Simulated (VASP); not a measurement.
Crystal: Sn.

```
Sn
1.0
     0.00000    3.25476    3.25476
     3.25476    0.00000    3.25476
     3.25476    3.25476    0.00000
Sn
2
Cartesian
  4.8821 4.8821 4.8821
  3.2548 3.2548 3.2548
```

This isn't the form of Sn at room conditions, which is tetragonal (white tin).

Base run:

- Program: VASP 6.6.1
- Functional: r2SCAN0
- Potentials or basis: VASP PAW PBE potentials, release 64 (Sn_d)
- Cutoff: 500 eV
- k mesh: 4 × 4 × 4
- Occupations: fermi-dirac, width 0.05 eV
- Spin: no spin polarisation

Its results: band gap on the k mesh 0.71 eV; pressure -0.2 GPa.

Problem. The run is repeated on the same cell with these changes: functional from r2SCAN0 to B3LYP5; cutoff from 500 eV to 520 eV; share of exact exchange from 0.25 to 0.2. What comes out?

Solution. Band gap on the k mesh zero (filled and empty bands touch); pressure 3.8 GPa.

Caveats: some runs use coarse meshes; the PAW data sets were made with another functional, which shifts forces and pressure a little; spin-orbit coupling is left out, which moves the levels of the heavy elements.

A k mesh can miss the band edges.

Wall-clock times with 2 atoms in the input: r2SCAN0 single point, 10 min on 8 MPI ranks of Intel Xeon Platinum 8259CL (Skylake/Cascade Lake); B3LYP5 single point, 13 min on one MPI rank of Intel Xeon Platinum 8488C (Sapphire Rapids). The times give a sense of scale, and aren't a controlled comparison. The hosts were shared with other jobs, which can slow a run.
